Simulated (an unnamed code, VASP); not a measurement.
## HgTe: VASP beside the unnamed code

The input INCAR:

```
SYSTEM = HgTe
ALGO = Normal ; EDIFF = 1E-7
ENCUT = 520 ; GGA = PE
ISIF = 2 ; ISMEAR = 0
LASPH = .TRUE. ; LCHARG = .FALSE.
LREAL = .FALSE. ; LWAVE = .FALSE.
NBANDS = 26 ; NELM = 100
PREC = Accurate ; SIGMA = 0.15
```

File KPOINTS:

```
k-points
0
G
  10 10 8
  0 0 0
```

Contents of POSCAR:

```
HgTe
1.0
    2.9664296394     -3.4783879297      0.0667446669
    2.9664296394      3.4783879297      0.0667446669
    0.1322589789      0.0000000000      5.8781768394
Hg Te
2 2
Direct
    0.3319444959      0.6680555041      0.7500000000
    0.6680555041      0.3319444959      0.2500000000
    0.7707545029      0.2292454971      0.7500000000
    0.2292454971      0.7707545029      0.2500000000
```

Input for the unnamed code:

```yaml
crystal:
  lattice:
    - [2.9664296394, -3.4783879297, 0.0667446669]
    - [2.9664296394, 3.4783879297, 0.0667446669]
    - [0.1322589789, 0.0, 5.8781768394]
  atoms:
    - { symbol: Hg, position: [0.3319444959, 0.6680555041, 0.75] }
    - { symbol: Hg, position: [0.6680555041, 0.3319444959, 0.25] }
    - { symbol: Te, position: [0.7707545029, 0.2292454971, 0.75] }
    - { symbol: Te, position: [0.2292454971, 0.7707545029, 0.25] }
basis:
  ecutwfc: 420
kpoints:
  mp_grid: { grid: [10, 10, 8] }
hamiltonian:
  xc: pbe
scf:
  occupations: { method: gaussian, width: 0.15 }
output:
  forces: true
  stress: true
  eigenvalues: true
```

Change from the starting cell: strain +0.0450 x Voigt [0, 0, 0, 0, 1, 0], atoms carried along.

Alike in both runs: task single point; functional PBE; k mesh 10 × 10 × 8; occupations gaussian, width 0.15 eV; no spin polarisation.

|  | VASP | unnamed code |
| --- | --- | --- |
| version | VASP 6.6.1 | unnamed code |
| potentials or method | VASP PAW PBE potentials, release 64 (Hg, Te), cutoff 520 eV | scalar-relativistic, plane waves, PAW |
| valence electrons in the cell | 36 | 72 |

VASP gave:

* gap on the k mesh at the Fermi level (eV): none
* pressure (GPa): 0.1
* traceless stress, the component that is largest in VASP (GPa): -0.63

Task: Estimate the unnamed code's values.

Result: gap on the k mesh at the Fermi level (eV): none; pressure (GPa): 0.0; traceless stress, the component that is largest in VASP (GPa): -0.64.

A gap of «none» marks a metal or a gap that the smearing closes. The functional is the same, so the differences come from potentials, cutoffs and numerics. VASP's potentials hold 36 valence electrons a cell and the unnamed code's 72, so a difference there can come from the potentials and not from the codes.

Spin-orbit coupling is off throughout.

Cost of the runs:

|  | VASP | unnamed code |
| --- | --- | --- |
| wall time | not given | 18 s |
| run on | 1 core | 1 thread |
| processor | Intel Xeon Platinum 8259CL (Skylake/Cascade Lake) | AMD EPYC 9R45 (Zen 5) |
| launch command | `mpirun -np 1 vasp_std > vasp.out` | `dft run input.yaml --threads 1 --pin off --max-ram 2560MiB --backend cpu --events-out ev --progress --plain --runs-dir out` |

Each time is that of a single run on a shared host, so it is rough. A time includes anything else that the run computed. The unnamed code was a development build. These times show the scale of the cost.
